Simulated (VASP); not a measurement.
# NaCl (Fm-3m) in VASP: elastic constants with PBEsol

Aim: the elastic constants of NaCl with PBEsol.

All numbers are computed with VASP 6.6.1; they aren't measurements. Logs are shortened: lines on timing, memory, paths and dates and some standing lists are left out, and cuts for length are marked.

## Step 1: The cell of the first run

The structure is cubic, space group Fm-3m (No. 225). The conventional cell has a = 5.290 Å, b = 5.290 Å, c = 5.290 Å, α = 90.00°, β = 90.00°, γ = 90.00°. Na (site symmetry m-3m) has 6 Cl at 2.65 Å within 3.5 Å. Within 3.5 Å of Cl (site symmetry m-3m) lie 6 Na at 2.65 Å.

## Step 2: Elastic constants, PBEsol

Contents of INCAR:

```
ALGO = Normal
EDIFF = 1E-8
ENCUT = 600
GGA = PS
IBRION = 6
ISIF = 3
ISMEAR = 0
LASPH = T
LCHARG = F
LREAL = F
LWAVE = F
NELM = 100
NFREE = 2
NSW = 1
POTIM = 0.015
PREC = Accurate
SIGMA = 0.01
```

Contents of KPOINTS:

```
k-points
0
Gamma
  8 8 8
```

Contents of POSCAR:

```
NaCl
1.0
    0.0000000000      2.6451925339      2.6451925339
    2.6451925339      0.0000000000      2.6451925339
    2.6451925339      2.6451925339      0.0000000000
Na Cl
1 1
Direct
    0.0000000000      0.0000000000      0.0000000000
    0.5000000000      0.5000000000      0.5000000000
```

Potentials or basis: VASP PAW PBE potentials, release 64 (Na_pv, Cl).

Command:

```console
$ cat potpaw_PBE.64/Na_pv/POTCAR potpaw_PBE.64/Cl/POTCAR > POTCAR
$ mpirun -np 1 vasp_std > vasp.out
```

OUTCAR:

```text
EDIFF = 1E-8
   ENCUT = 600
   GGA = PS
   IBRION = 6
   ISIF = 3
   ISMEAR = 0
   LASPH = T
   LREAL = F
   NELM = 100
   NFREE = 2
   NSW = 1
   POTIM = 0.015
   PREC = Accurate

 ion  position               nearest neighbor table
   1  0.000  0.000  0.000-   2 2.65   2 2.65   2 2.65   2 2.65   2 2.65   2 2.65
   2  0.500  0.500  0.500-   1 2.65   1 2.65   1 2.65   1 2.65   1 2.65   1 2.65

  LATTYP: Found a face centered cubic cell.
 ALAT       =     5.2903850678

  Lattice vectors:

 A1 = (   0.0000000000,   2.6451925339,   2.6451925339)
 A2 = (   2.6451925339,   0.0000000000,   2.6451925339)
 A3 = (   2.6451925339,   2.6451925339,   0.0000000000)

Analysis of symmetry for initial positions (statically):
=====================================================================
 Subroutine PRICEL returns:
 Original cell was already a primitive cell.

 Routine SETGRP: Setting up the symmetry group for a
 face centered cubic supercell.

 Subroutine GETGRP returns: Found 48 space group operations
 (whereof 48 operations were pure point group operations)
 out of a pool of 48 trial point group operations.

The static configuration has the point symmetry O_h .

Analysis of symmetry for dynamics (positions and initial velocities):
=====================================================================
 Subroutine PRICEL returns:
 Original cell was already a primitive cell.

 Routine SETGRP: Setting up the symmetry group for a
 face centered cubic supercell.

 Subroutine GETGRP returns: Found 48 space group operations
 (whereof 48 operations were pure point group operations)
 out of a pool of 48 trial point group operations.

The dynamic configuration has the point symmetry O_h .

 Subroutine INISYM returns: Found 48 space group operations
 (whereof 48 operations are pure point group operations),
 and found     1 'primitive' translations

----------------------------------------------------------------------------------------

                                     Primitive cell

  volume of cell :      37.0171

  direct lattice vectors                    reciprocal lattice vectors
     0.000000000  2.645192534  2.645192534    -0.189022158  0.189022158  0.189022158
     2.645192534  0.000000000  2.645192534     0.189022158 -0.189022158  0.189022158
     2.645192534  2.645192534  0.000000000     0.189022158  0.189022158 -0.189022158

  length of vectors
     3.740867157  3.740867157  3.740867157     0.327395981  0.327395981  0.327395981

  position of ions in fractional coordinates (direct lattice)
     0.000000000  0.000000000  0.000000000
     0.500000000  0.500000000  0.500000000

  ion indices of the primitive-cell ions
   primitive index   ion index
                 1           1
                 2           2

----------------------------------------------------------------------------------------

 KPOINTS: k-points

Automatic generation of k-mesh.
 Grid dimensions read from file:
 generate k-points for:    8    8    8

 Generating k-lattice:

  Cartesian coordinates                     Fractional coordinates (reciprocal lattice)
    -0.023627770  0.023627770  0.023627770     0.125000000  0.000000000  0.000000000
     0.023627770 -0.023627770  0.023627770     0.000000000  0.125000000  0.000000000
     0.023627770  0.023627770 -0.023627770     0.000000000  0.000000000  0.125000000

[... 105 lines left out ...]

  energy without entropy =       -6.87199612  energy(sigma->0) =       -6.87199612

------------------------ aborting loop because EDIFF is reached ----------------------------------------

  FORCE on cell =-STRESS in cart. coord.  units (eV):
  Direction    XX          YY          ZZ          XY          YZ          ZX
  --------------------------------------------------------------------------------------
  -------------------------------------------------------------------------------------
  Total        1.5651089      1.5651089      1.5651089      0.0000000      0.0000000     -0.0000000
  in kB       67.7412602     67.7412602     67.7412602      0.0000000      0.0000000     -0.0000000
  external PRESSURE =      67.7412602 kB  Pullay stress =       0.0000000 kB
[... 89 lines left out ...]
  FREE ENERGIE OF THE ION-ELECTRON SYSTEM (eV)
  ---------------------------------------------------
  free  energy   TOTEN  =        -6.8451235204 eV

  energy  without entropy=       -6.8451235204  energy(sigma->0) =       -6.84512352

[... ionic steps 4 to 14 ...]

--------------------------------------- Ionic step       15  -------------------------------------------

 number of electron      14.0000002 magnetization

------------------------ aborting loop because EDIFF is reached ----------------------------------------
[... 67 lines left out ...]
--------------------------------------- Ionic step       17  -------------------------------------------

 number of electron      14.0000004 magnetization

 Free energy of the ion-electron system (eV)
  ---------------------------------------------------
  ext. energy  EPLUGINS =         0.00000000
  ---------------------------------------------------
  free energy    TOTEN  =        -6.87165072 eV

  energy without entropy =       -6.87165072  energy(sigma->0) =       -6.87165072

 E-fermi :   0.5259     XC(G=0):  -9.2087

 val. band max:        0.4842774930   @ k =   0.0000   0.0000   0.0000
 cond. band min:       6.2301078873   @ k =   0.0000   0.0000   0.0000
 fundamental gap:      5.7458303943
 Fermi energy:         0.5258618795

 k-point     1 :       0.0000    0.0000    0.0000
  band No.  band energies     occupation
      1     -19.8921      2.00000
      2     -19.8920      2.00000
      3     -19.8920      2.00000
      4     -12.6925      2.00000
      5       0.4842      2.00000
      6       0.4843      2.00000
      7       0.4843      2.00000
      8       6.2301      0.00000
      9      11.6039      0.00000
     10      11.6039      0.00000
     11      11.6039      0.00000
[... 309 lines left out ...]
 k-point    24 :      -0.3750    0.2500    0.1250
  band No.  band energies     occupation
      1     -19.9517      2.00000
      2     -19.9109      2.00000
      3     -19.9018      2.00000
      4     -12.0387      2.00000
      5      -1.7991      2.00000
      6      -0.6081      2.00000
      7      -0.1169      2.00000
      8       9.0825      0.00000
      9      10.5421      0.00000
     10      11.5316      0.00000
     11      12.7829      0.00000

 [... further k-points ...]
[... 5 lines left out ...]
  --------------------------------------------------------------------------------------
  -------------------------------------------------------------------------------------
  Total        1.5693253      1.5646434      1.5646434      0.0000000      0.0000000      0.0000000
  in kB       67.9237576     67.7211143     67.7211143      0.0000000      0.0000000      0.0000000
  external PRESSURE =      67.7886621 kB  Pullay stress =       0.0000000 kB
[... 17 lines left out ...]
  FREE ENERGIE OF THE ION-ELECTRON SYSTEM (eV)
  ---------------------------------------------------
  free  energy   TOTEN  =        -6.8716507167 eV

  energy  without entropy=       -6.8716507167  energy(sigma->0) =       -6.87165072

 INTERNAL STRAIN TENSORS FROM STRAINED CELLS
 ============================================

 INTERNAL STRAIN TENSOR FOR ION    1 for displacements in x,y,z  (eV/Angst):
          X           Y           Z          XY          YZ          ZX
  --------------------------------------------------------------------------------
  x    -0.00000     0.00000     0.00000     0.00000     0.00000     0.00000
  y     0.00000    -0.00000    -0.00000    -0.00000     0.00000     0.00000
  z    -0.00000    -0.00000     0.00000     0.00000    -0.00000    -0.00000

 INTERNAL STRAIN TENSORS FROM DISPLACED ATOMS
 ============================================

 INTERNAL STRAIN TENSOR FOR ION    1 for displacements in x,y,z  (eV/Angst):
          X           Y           Z          XY          YZ          ZX
  --------------------------------------------------------------------------------
  x     0.00000     0.00000     0.00000     0.00000     0.00000     0.00000
  y     0.00000     0.00000     0.00000     0.00000     0.00000     0.00000
  z     0.00000     0.00000     0.00000     0.00000     0.00000     0.00000

 INTERNAL STRAIN TENSOR FOR ION    2 for displacements in x,y,z  (eV/Angst):
          X           Y           Z          XY          YZ          ZX
  --------------------------------------------------------------------------------
  x     0.00000     0.00000     0.00000     0.00000     0.00000     0.00000
  y     0.00000     0.00000     0.00000     0.00000     0.00000     0.00000
  z     0.00000     0.00000     0.00000     0.00000     0.00000     0.00000

 Eigenvectors and eigenvalues of the dynamical matrix
 ----------------------------------------------------

   1 f  =    7.352227 THz    46.195405 2PiTHz  245.243895 cm-1    30.406354 meV
             X         Y         Z           dx          dy          dz
      0.000000  0.000000  0.000000     0.304486    0.717618    0.000000
      2.645193  2.645193  2.645193    -0.244649   -0.576594   -0.000000
[... 21 lines left out ...]
   6 f/i=    0.007990 THz     0.050202 2PiTHz    0.266516 cm-1     0.033044 meV
             X         Y         Z           dx          dy          dz
      0.000000  0.000000  0.000000     0.165740    0.407338   -0.446004
      2.645193  2.645193  2.645193     0.206277    0.506965   -0.555088

--------------------------------------------------------------------------------------------------------

 ELASTIC MODULI CONTR FROM IONIC RELAXATION (kBar)
 Direction    XX          YY          ZZ          XY          YZ          ZX
 --------------------------------------------------------------------------------
 XX           0.0000      0.0000      0.0000      0.0000      0.0000      0.0000
 YY           0.0000      0.0000      0.0000      0.0000      0.0000      0.0000
 ZZ           0.0000      0.0000      0.0000      0.0000      0.0000      0.0000
 XY           0.0000      0.0000      0.0000      0.0000      0.0000      0.0000
 YZ           0.0000      0.0000      0.0000      0.0000      0.0000      0.0000
 ZX           0.0000      0.0000      0.0000      0.0000      0.0000      0.0000
 --------------------------------------------------------------------------------

 TOTAL ELASTIC MODULI (kBar)
 Direction    XX          YY          ZZ          XY          YZ          ZX
 --------------------------------------------------------------------------------
 XX        1171.1593    140.5316    140.5316      0.0000      0.0000     -0.0000
 YY         140.5316   1171.1593    140.5316      0.0000     -0.0000      0.0000
 ZZ         140.5316    140.5316   1171.1593      0.0000      0.0000     -0.0000
 XY           0.0000      0.0000      0.0000    122.5856     -0.0000      0.0000
 YZ           0.0000     -0.0000      0.0000     -0.0000    122.5856      0.0000
 ZX          -0.0000      0.0000     -0.0000      0.0000      0.0000    122.5856
 --------------------------------------------------------------------------------
```

Run time: 13 min. Hardware: 1 thread of Intel Xeon 8259CL, shared host; peak memory 0.27 GiB.

What came out:

* Elastic constants C11, C12, C44: 124, 21, 12 GPa
* Voigt bulk modulus: 55 GPa
* Highest phonon frequency at Γ, LO-TO splitting left out: 245 cm⁻¹

Phonon frequencies in cm⁻¹ (negative: imaginary):
```csv
q point,frequencies
"(0.000, 0.000, 0.000)",0 0 0 245 245 245
```

Elastic tensor in Voigt notation (GPa, in the Cartesian axes of the cell as first typed):
```
124  21  21   0   0   0
 21 124  21   0   0   0
 21  21 124   0   0   0
  0   0   0  12   0   0
  0   0   0   0  12   0
  0   0   0   0   0  12
```

Clamped-ion elastic tensor (GPa):
```
124  21  21   0   0   0
 21 124  21   0   0   0
 21  21 124   0   0   0
  0   0   0  12   0   0
  0   0   0   0  12   0
  0   0   0   0   0  12
```

Pressure term: the cell is under a pressure of 6.8 GPa, the mean of the first three numbers on the first "in kB" line of OUTCAR. By the convention of its IBRION = 6 tables, VASP leaves the pressure out of the nine constants of the upper-left block (C11, C12, …, C33). The slopes of stress against strain, which give the moduli and decide stability, include it. So 6.8 GPa was added to those nine, and the others, such as C44, are unchanged. That makes C11 124 GPa in place of 117, and the Voigt bulk modulus 55 GPa in place of 48. The table in the OUTCAR excerpt is as VASP printed it.

Caveat: the cell is under stress, which shifts elastic constants; the PAW data sets were made with another functional, which shifts forces and pressure a little.
